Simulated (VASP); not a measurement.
BP: vibrations by perturbation theory with PBEsol

The system is BP.

```
B P
1.0
     0.00000    2.26900    2.26900
     2.26900    0.00000    2.26900
     2.26900    2.26900    0.00000
B P
1 1
Direct
  0.00000 0.00000 0.00000
  0.25000 0.25000 0.25000
```

```
Program                : VASP 6.6.1
Task                   : vibrations by perturbation theory
Functional             : PBEsol
Potentials or basis    : VASP PAW PBE potentials, release 64 (B, P)
Cutoff                 : 500 eV
k mesh                 : 6 × 6 × 6
Occupations            : gaussian, width 0.01 eV
Spin                   : no spin polarisation
Dipole correction      : no
Further INCAR settings : ALGO = Normal; EDIFF = 1e-08; NBANDS = 11; IBRION = 8; NSW = 1
```

| Item | Value |
| --- | --- |
| Highest phonon frequency at Γ, LO-TO splitting left out | 803 cm⁻¹ |

Phonon frequencies in cm⁻¹ (negative: imaginary):
| q point | frequencies |
| --- | --- |
| (0.000, 0.000, 0.000) | 0 0 0 803 803 803 |

Wall time 19 s on 1 thread of Intel(R) Xeon(R) Platinum 8488C (Sapphire Rapids), with other jobs on the host, peak memory 0.16 GiB.

Caveat: the k points lie up to 0.40 Å⁻¹ apart; the cell stands under pressure or tension, which shifts response properties.
